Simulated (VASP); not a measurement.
Input of a VASP 6.6.1 run:

File INCAR:

```
  PREC = Accurate
  ENCUT = 500
  EDIFF = 1E-7
  ISMEAR = -1
  SIGMA = 0.1
  LREAL = False
  LASPH = True
  NELM = 120
  ALGO = Normal
  ISIF = 3
  LWAVE = False
  LCHARG = False
  GGA = PE
  IBRION = 2
  NSW = 32
  EDIFFG = -0.005
  PSTRESS = 250.0
  GGA_COMPAT = False
  NELMIN = 4
```

Contents of KPOINTS:

```
Automatic mesh
0
Gamma
  15 15 14
```

Contents of POSCAR:

```
Br
1.0
    3.1118072683      0.0000000000      0.0000000000
   -1.5559036341      2.6949041460      0.0000000000
    0.0000000000      0.0000000000      2.4523171035
Br
1
Direct
    0.0000000000      0.0000000000      0.0000000000
```

Potentials or basis: VASP PAW PBE potentials, release 64 (Br).

Run with:

```console
$ cat potpaw_PBE.64/Br/POTCAR > POTCAR
$ mpirun -np 1 vasp_std > vasp.out
```

What does it give for the relaxed cell?

a = 3.112 Å, b = 3.112 Å, c = 2.453 Å, α = 90.00°, β = 90.00°, γ = 120.00°.

What does it give for the relaxed volume?

20.57 Å³/atom.

The path:
| step | energy change (eV) | largest force (eV/Å) | pressure (GPa) | volume (Å³) |
| --- | --- | --- | --- | --- |
| 1 | 0.0000 | 0.0000 | 25.04 | 20.57 |
| 2 | -0.0021 | 0.0000 | 24.91 | 20.58 |
| 3 | -0.0006 | 0.0000 | 25.01 | 20.57 |

Caveat: the cell is relaxed towards a set pressure, so the run minimises the enthalpy, not the energy; an odd number of electrons without spin polarisation forces a metal; a magnetic or distorted state may lie lower.

Timing: the PBE cell relaxation behind this took 18 s (wall time) on one MPI rank of Intel Xeon 8481C. The host was shared with other jobs, which can slow a run.
